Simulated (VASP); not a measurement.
Input of a VASP 6.6.1 run:

INCAR

```
SYSTEM = As
ALGO = Normal
DIPOL = 0.5 0.5 0.289
EDIFF = 1E-6
ENCUT = 400
GGA = PS
GGA_COMPAT = .FALSE.
IDIPOL = 3
ISIF = 2
ISMEAR = 0
LASPH = .TRUE.
LCHARG = .FALSE.
LDIPOL = .TRUE.
LREAL = .FALSE.
LWAVE = .FALSE.
NBANDS = 22
NELM = 120
NELMDL = -8
PREC = Accurate
SIGMA = 0.03
```

File KPOINTS:

```
k-points
0
G
  12 12 1
  0 0 0
```

Contents of POSCAR:

```
As
1.0
    3.5441020052      0.0000000000      0.0000000000
   -1.7720510026      3.0692823701      0.0000000000
    0.0000000000      0.0000000000     26.6000000028
As
2
Direct
    0.3333333333      0.6666666667      0.2633536696
    0.6666666667      0.3333333333      0.3155936987
```

Potentials or basis: VASP PAW PBE potentials, release 64 (As_d).

The run is started by

```sh
$ cat potpaw_PBE.64/As_d/POTCAR > POTCAR
$ mpirun -np 1 vasp_std > vasp.out
```

Q: What does it give for the band gap on the k mesh?

A: 1.49 eV (least direct gap 2.09 eV).

Q: Predict the largest force.

A: 0.019 eV/Å.

Forces on the atoms (eV/Å):
```
As   0.000  0.000 -0.019
As   0.000  0.000  0.019
```

Caveat: the PAW data sets were made with another functional, which shifts forces and pressure a little.

Cost: the PBEsol single point behind this (2 atoms in its input) took 2.4 min (wall time) on one MPI rank of Intel Xeon Platinum 8259CL (Skylake/Cascade Lake). The host was shared with other jobs, which can slow a run.
